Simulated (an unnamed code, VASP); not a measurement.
# One calculation of LiH, two programs

INCAR

```
SYSTEM = LiH
ALGO = Normal ; EDIFF = 1E-7
EDIFFG = -0.01 ; ENCUT = 750
GGA = CA ; GGA_COMPAT = .FALSE.
IBRION = 2 ; ISIF = 3
ISMEAR = 0 ; LASPH = .TRUE.
LCHARG = .FALSE. ; LREAL = .FALSE.
LWAVE = .FALSE. ; NELM = 120
NELMIN = 4 ; NSW = 80
PREC = Accurate ; SIGMA = 0.02
```

KPOINTS

```
k-points
0
G
  10 10 10
  0 0 0
```

File POSCAR:

```
LiH
1.0
    0.0000000000      2.1432329477      2.1432329477
    2.1432329477      0.0000000000      2.1432329477
    2.1432329477      2.1432329477      0.0000000000
Li H
1 1
Direct
    0.0000000000      0.0000000000      0.0000000000
    0.5000000000      0.5000000000      0.5000000000
```

Input for the unnamed code:

```yaml
crystal:
  lattice:
    - [0.0, 2.1432329477, 2.1432329477]
    - [2.1432329477, 0.0, 2.1432329477]
    - [2.1432329477, 2.1432329477, 0.0]
  atoms:
    - { symbol: Li, position: [0.0, 0.0, 0.0] }
    - { symbol: H, position: [0.5, 0.5, 0.5] }
basis:
  ecutwfc: 420
kpoints:
  mp_grid: { grid: [10, 10, 10] }
hamiltonian:
  xc: lda
scf:
  occupations: { method: gaussian, width: 0.02 }
output:
  forces: true
  stress: true
  eigenvalues: true
relax:
  adjacent_minimum: "off"
  f_tol: 0.01
  max_steps: 60
  cell: { stress_tol: 0.1 }
```

Alike in both runs: task relaxation of cell and atoms; functional LDA; k mesh 10 × 10 × 10; occupations gaussian, width 0.02 eV; no spin polarisation.

```csv
,VASP,unnamed code
version,VASP 6.6.1,unnamed code
potentials or method,"VASP PAW LDA potentials, release 64 (Li_sv, H), cutoff 750 eV","scalar-relativistic, plane waves, PAW"
valence electrons in the cell,4,4
```

```tsv
	VASP	unnamed code	unnamed code less VASP
gap on the k mesh at the Fermi level, each at its own relaxed structure (eV)	2.53	2.54	+0.007
relaxed volume (Å³/atom)	7.46	7.48	+0.024
relaxed cell length with the largest relative difference (Å)	2.763	2.766	+0.0029
```

LDA's correlation is that of Perdew and Zunger in VASP and of Perdew and Wang (1992) in the unnamed code.

Noted on VASP's run: the volume moved by over 15 %.

Time and hardware:

- unnamed code: 3.8 s of wall time on 1 thread of an Arm Neoverse V1, started by `dft run input.yaml --threads 1 --pin off --max-ram 2560MiB --backend cpu --events-out ev --progress --plain --runs-dir out`.

Each run was timed once on a shared host, so it is rough. The unnamed code's time covers its whole relaxation, of 6 steps. The unnamed code was a development build. These times show the scale of the cost.
